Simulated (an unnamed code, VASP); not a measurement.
**KTaO3 in VASP and in the unnamed code**

```
K Ta O
1.0
     4.06782    0.00000    0.00000
     0.00000    4.06782    0.00000
     0.00000    0.00000    4.06782
K Ta O
1 1 3
Cartesian
  2.0339 2.0339 2.0339
  0.0000 0.0000 0.0000
  2.0339 0.0000 0.0000
  0.0000 2.0339 0.0000
  0.0000 0.0000 2.0339
```

Alike in both runs: functional r2SCAN; k mesh 8 × 8 × 8; occupations fermi-dirac, width 0.02 eV; no spin polarisation.

The unnamed code relaxed the structure, and its values are those at the end. VASP's run is a single point on that final structure, the one shown.

|  | VASP | unnamed code |
| --- | --- | --- |
| version | VASP 6.6.1 | unnamed code |
| potentials or method | VASP PAW PBE potentials, release 64 (K_sv, Ta_sv_GW, O) | PAW plane waves |
| plane-wave cutoff (eV) | 770 | 500 |
| valence electrons in the cell | 40 | 40 |

VASP gave:

| Item | Value |
| --- | --- |
| gap on the k mesh at the Fermi level (eV) | 2.46 |
| pressure (GPa) | -10.6 |

Task: Which values does the unnamed code return?

Result: gap on the k mesh at the Fermi level (eV): 2.48; pressure (GPa): -10.8.

VASP's potentials were made for PBE, not for r2SCAN. The unnamed code's warnings: stress scf threshold loose.

Neither program's run includes spin-orbit coupling.

Time and hardware:

|  | VASP | unnamed code |
| --- | --- | --- |
| wall time | not given | 11 s |
| run on | 1 core | 2 threads |
| processor | Intel Xeon Platinum 8559C (Emerald Rapids) | Arm Neoverse V1 |
| launch command | `mpirun -np 1 vasp_std > vasp.out` | `dft run input.yaml --threads 2 --pin off --max-ram 5632MiB --backend cpu --events-out ev --progress --plain --runs-dir out` |

Each run was timed once on a host shared with other jobs, which can slow it. The unnamed code's time covers its whole relaxation. The unnamed code was a development build. These times show the scale of the cost.
